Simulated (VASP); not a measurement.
Input of a VASP 6.6.1 run:

Contents of INCAR:

```
PREC = Accurate
ENCUT = 500
EDIFF = 1E-6
ISMEAR = 0
SIGMA = 0.05
LREAL = False
LASPH = True
NELM = 120
ALGO = Normal
ISIF = 2
LWAVE = False
LCHARG = False
GGA = PS
NBANDS = 11
GGA_COMPAT = False
```

KPOINTS

```
regular mesh
0
Gamma
  10 10 10
```

POSCAR

```
HBr
1.0
    0.0000000000      2.8200009768      3.0315010501
    2.7775009621      0.0000000000      3.0315010501
    2.7775009621      2.8200009768      0.0000000000
H Br
1 1
Direct
    0.0000000000      0.0000000000      0.0000000000
    0.5000000000      0.5000000000      0.5000000000
```

Potentials or basis: VASP PAW PBE potentials, release 64 (H, Br).

Launch:

```console
$ cat potpaw_PBE.64/H/POTCAR potpaw_PBE.64/Br/POTCAR > POTCAR
$ mpirun -np 1 vasp_std > vasp.out
```

(1) Estimate the band gap on the k mesh.

(2) Estimate the pressure.

Results:

(1) zero (bands 4 and 5 overlap by 0.58 eV).

(2) -8.5 GPa.

Caveat: the stress differs along the axes, from -11 to -5 GPa; the PAW data sets were made with another functional, which shifts forces and pressure a little.

Timing: the PBEsol single point behind this (2 atoms in its input) took 61 s of wall time on one MPI rank of Intel Xeon 8481C. The host was shared with other jobs, which can slow a run.
